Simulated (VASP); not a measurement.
# Se (Fm-3m) in VASP: further runs, part 2 of 2

VASP 6.6.1.

## 3. Single point, PBE (volume scaled by 0.98)

INCAR reads:

```
SYSTEM = Se
PREC = Accurate
ENCUT = 520
EDIFF = 1E-7
ISMEAR = -1
SIGMA = 0.03
LREAL = .FALSE.
LASPH = .TRUE.
NELM = 100
ALGO = Normal
ISIF = 2
LWAVE = .FALSE.
LCHARG = .TRUE.
GGA = PE
LELF = .TRUE.
LVHAR = .TRUE.
NBANDS = 9
```

KPOINTS reads:

```
regular mesh
0
G
  16 16 16
  0 0 0
```

POSCAR reads:

```
Se
1.0
    0.0000000000      2.1517078671      2.1517078671
    2.1517078671      0.0000000000      2.1517078671
    2.1517078671      2.1517078671      0.0000000000
Se
1
Direct
    0.0000000000      0.0000000000      0.0000000000
```

Potentials or basis: VASP PAW PBE potentials, release 64 (Se).

The run is started by

```console
$ cat potpaw_PBE.64/Se/POTCAR > POTCAR
$ mpirun -np 1 vasp_std > vasp.out
```

Run time: 6.3 s. Hardware: 1 thread of Intel Xeon 6975P-C (Granite Rapids), shared host; peak memory 0.15 GiB.

The run converged. Its results:

```yaml
Free_energy: -2.7801 eV
Pressure: 1.5 GPa
Band_gap_on_the_k_mesh: zero (band 3 reaches 8.80 eV, above the bottom of band 4 at 3.35 eV)
```

Levels at points of the mesh, in eV from the Fermi level:
```csv
k point,band 1,band 2,band 3,band 4,band 5,band 6,band 7
"(0.00, 0.00, 0.00)",-16.23,3.13,3.13,3.13,11.35,12.07,12.07
"(0.50, 0.00, 0.00)",-12.91,-6.86,1.83,1.83,8.55,11.15,11.15
"(0.50, 0.50, 0.00)",-11.62,-5.98,-0.82,-0.82,4.93,5.87,22.92
```

Caveat: the cell differs from its parent crystal (volume scaled by 0.98).

## 4. Single point, PBE

This run uses another cell than the first one, of 20.33 Å³/atom, 1.063 times its volume.

INCAR reads:

```
SYSTEM = Se
ALGO     = Normal         ! electronic algorithm
EDIFF    = 1E-6           ! SCF threshold, eV
ENCUT    = 520            ! plane-wave cutoff, eV
GGA      = PE             ! functional
ISIF     = 2              ! what is computed and relaxed
ISMEAR   = -1             ! smearing method
LASPH    = .TRUE.         ! aspherical terms in the spheres
LCHARG   = .FALSE.        ! write CHGCAR
LREAL    = .FALSE.        ! projectors in reciprocal space
LWAVE    = .FALSE.        ! write WAVECAR
NBANDS   = 9              ! bands
NELM     = 100            ! most SCF steps
PREC     = Accurate       ! precision mode
SIGMA    = 0.03           ! smearing width, eV
```

KPOINTS reads:

```
k-points
0
G
  16 16 16
  0 0 0
```

POSCAR reads:

```
Se
1.0
    0.0000000000      2.1662468748      2.1662468748
    2.1662468748      0.0000000000      2.1662468748
    2.1662468748      2.1662468748      0.0000000000
Se
1
Direct
    0.0000000000      0.0000000000      0.0000000000
```

The run is started by

```console
$ cat potpaw_PBE.64/Se/POTCAR > POTCAR
$ mpirun -np 1 vasp_std > vasp.out
```

Wall time 5.6 s (1 thread of Intel Xeon 6975P-C (Granite Rapids), shared host); peak memory 0.15 GiB.

Results (log left out):

```yaml
Free_energy: -2.7819 eV
Pressure: 0.0 GPa
Band_gap_on_the_k_mesh: zero (band 3 reaches 8.44 eV, above the bottom of band 4 at 3.19 eV)
```

Levels at points of the mesh, in eV from the Fermi level:
| k point | band 1 | band 2 | band 3 | band 4 | band 5 | band 6 | band 7 |
| --- | --- | --- | --- | --- | --- | --- | --- |
| (0.00, 0.00, 0.00) | -16.04 | 3.03 | 3.03 | 3.03 | 11.10 | 12.03 | 12.03 |
| (0.50, 0.00, 0.00) | -12.85 | -6.69 | 1.77 | 1.77 | 8.48 | 11.14 | 11.14 |
| (0.50, 0.50, 0.00) | -11.61 | -5.82 | -0.80 | -0.80 | 4.98 | 5.94 | 22.69 |

## 5. Single point, PBE (volume scaled by 1.02)

INCAR reads:

```
PREC = Accurate
ENCUT = 520
EDIFF = 1E-6
ISMEAR = -1
SIGMA = 0.03
LREAL = False
LASPH = True
NELM = 80
ALGO = Normal
ISIF = 2
LWAVE = False
LCHARG = False
GGA = PE
NBANDS = 9
```

KPOINTS reads:

```
Automatic mesh
0
Gamma
  16 16 16
```

POSCAR reads:

```
Se
1.0
    0.0000000000      2.1805932987      2.1805932987
    2.1805932987      0.0000000000      2.1805932987
    2.1805932987      2.1805932987      0.0000000000
Se
1
Direct
    0.0000000000      0.0000000000      0.0000000000
```

The run is started by

```console
$ cat potpaw_PBE.64/Se/POTCAR > POTCAR
$ mpirun -np 1 vasp_std > vasp.out
```

It took 5.5 s on 1 thread of Intel Xeon 6975P-C (Granite Rapids), shared host; peak memory 0.15 GiB.

The run converged. Its results:

```
Free energy            : -2.7802 eV
Pressure               : -1.4 GPa
Band gap on the k mesh : zero (band 3 reaches 8.10 eV, above the bottom of band 4 at 3.02 eV)
```

Levels at points of the mesh, in eV from the Fermi level:
| k point | band 1 | band 2 | band 3 | band 4 | band 5 | band 6 | band 7 |
| --- | --- | --- | --- | --- | --- | --- | --- |
| (0.00, 0.00, 0.00) | -15.86 | 2.93 | 2.93 | 2.93 | 10.85 | 12.00 | 12.00 |
| (0.50, 0.00, 0.00) | -12.78 | -6.52 | 1.72 | 1.72 | 8.42 | 11.12 | 11.12 |
| (0.50, 0.50, 0.00) | -11.59 | -5.68 | -0.78 | -0.78 | 5.03 | 6.00 | 22.48 |

Caveat: the cell differs from its parent crystal (volume scaled by 1.02).

## 6. Single point, PBE (volume scaled by 1.06)

INCAR reads:

```
SYSTEM = Se
  PREC = Accurate
  ENCUT = 520
  EDIFF = 1E-6
  ISMEAR = -1
  SIGMA = 0.03
  LREAL = .False.
  LASPH = .True.
  NELM = 80
  ALGO = Normal
  ISIF = 2
  LWAVE = .False.
  LCHARG = .True.
  GGA = PE
  LELF = .True.
  LVHAR = .True.
  NBANDS = 9
```

KPOINTS reads:

```
Automatic mesh
0
Gamma
  16 16 16
  0 0 0
```

POSCAR reads:

```
Se
1.0
    0.0000000000      2.2087330901      2.2087330901
    2.2087330901      0.0000000000      2.2087330901
    2.2087330901      2.2087330901      0.0000000000
Se
1
Direct
    0.0000000000      0.0000000000      0.0000000000
```

Potentials or basis: VASP PAW PBE potentials, release 64 (Se).

The run is started by

```console
$ cat potpaw_PBE.64/Se/POTCAR > POTCAR
$ mpirun -np 1 vasp_std > vasp.out
```

OUTCAR:

```text
SYSTEM = Se
   PREC = Accurate
   ENCUT = 520
   EDIFF = 1E-6
   ISMEAR = -1
   LREAL = .False.
   LASPH = .True.
   NELM = 80
   ISIF = 2
   GGA = PE

 ion  position               nearest neighbor table
   1  0.000  0.000  0.000-

  LATTYP: Found a face centered cubic cell.
 ALAT       =     4.4174661802

  Lattice vectors:

 A1 = (   0.0000000000,   2.2087330901,   2.2087330901)
 A2 = (   2.2087330901,   0.0000000000,   2.2087330901)
 A3 = (   2.2087330901,   2.2087330901,   0.0000000000)

Analysis of symmetry for initial positions (statically):
=====================================================================
 Subroutine PRICEL returns:
 Original cell was already a primitive cell.

 Routine SETGRP: Setting up the symmetry group for a
 face centered cubic supercell.

 Subroutine GETGRP returns: Found 48 space group operations
 (whereof 48 operations were pure point group operations)
 out of a pool of 48 trial point group operations.

The static configuration has the point symmetry O_h .

Analysis of symmetry for dynamics (positions and initial velocities):
=====================================================================
 Subroutine PRICEL returns:
[... 155 lines left out ...]

 val. band max:        4.7088849190   @ k =   0.1875   0.1875   0.0000
 cond. band min:       4.7142969409   @ k =  -0.4375   0.3125   0.0000
 fundamental gap:      0.0054120218
 Fermi energy:         4.7127603558

 k-point     1 :       0.0000    0.0000    0.0000
  band No.  band energies     occupation
      1     -10.8235      2.00000
      2       7.4659      0.00000
      3       7.4659      0.00000
      4       7.4659      0.00000
      5      15.1049      0.00000
      6      16.6510      0.00000
      7      16.6510      0.00000
      8      16.6510      0.00000
      9      20.1277      0.00000
[... 265 lines left out ...]
 k-point    24 :      -0.0625    0.0625    0.0000
  band No.  band energies     occupation
      1     -10.6324      2.00000
      2       6.3494      0.00000
      3       7.0277      0.00000
      4       7.4447      0.00000
      5      15.7560      0.00000
      6      15.9251      0.00000
      7      16.8701      0.00000
      8      17.4110      0.00000
      9      20.4598      0.00000

 [... further k-points ...]
[... 5 lines left out ...]
  --------------------------------------------------------------------------------------
  -------------------------------------------------------------------------------------
  Total       -0.4819885     -0.4819885     -0.4819885     -0.0000000     -0.0000000      0.0000000
  in kB      -35.8333611    -35.8333611    -35.8333611     -0.0000000     -0.0000000      0.0000000
  external PRESSURE =     -35.8333611 kB  Pullay stress =       0.0000000 kB

 VOLUME and BASIS-vectors are now :
 -----------------------------------------------------------------------------
  energy-cutoff  :      520.00
  volume of cell :       21.55
      direct lattice vectors                 reciprocal lattice vectors
     0.000000000  2.208733090  2.208733090    -0.226374116  0.226374116  0.226374116
     2.208733090  0.000000000  2.208733090     0.226374116 -0.226374116  0.226374116
     2.208733090  2.208733090  0.000000000     0.226374116  0.226374116 -0.226374116

 POSITION                                       TOTAL-FORCE (eV/Angst)
 -----------------------------------------------------------------------------------
      0.00000      0.00000      0.00000         0.000000      0.000000      0.000000
 -----------------------------------------------------------------------------------
    total drift:                                0.000000     -0.000000     -0.000000

  FREE ENERGIE OF THE ION-ELECTRON SYSTEM (eV)
  ---------------------------------------------------
  free  energy   TOTEN  =        -2.7675527398 eV

  energy  without entropy=       -2.7653566319  energy(sigma->0) =       -2.76645469
```

stdout:

```text
POSCAR found type information on POSCAR Se
 POSCAR found :  1 types and       1 ions
 scaLAPACK will be used
 LDA part: xc-table for (Slater+PW92), standard interpolation
 POSCAR, INCAR and KPOINTS ok, starting setup
 FFT: planning ... GRIDC
 FFT: planning ... GRID_SOFT
 FFT: planning ... GRID
 WAVECAR not read
 entering main loop
```

Wall time 5.9 s (1 thread of Intel Xeon 6975P-C (Granite Rapids), shared host); peak memory 0.15 GiB.

What came out:

- Free energy: -2.7676 eV
- Pressure: -3.6 GPa
- Band gap on the k mesh: zero (band 3 reaches 7.47 eV, above the bottom of band 4 at 2.72 eV)

Caveat: the cell differs from its parent crystal (volume scaled by 1.06).

## 7. The runs side by side

```tsv
cell	gap on the mesh (eV)	pressure (GPa)
a = 3.002 Å, angles 60.0°, 1 atom	none	5.0
a = 3.043 Å, angles 60.0°, 1 atom	none	1.5
a = 3.064 Å, angles 60.0°, 1 atom	none	0.0
a = 3.084 Å, angles 60.0°, 1 atom	none	-1.4
a = 3.124 Å, angles 60.0°, 1 atom	none	-3.6
```

Alike in all rows: task single point; level PBE; potentials or basis VASP PAW PBE potentials, release 64 (Se); no spin polarisation; k mesh 16 × 16 × 16; cutoff (eV) 520; smearing fermi-dirac 0.03 eV.

Total energies depend on the potentials used, so only differences within one code and one set of settings carry meaning.
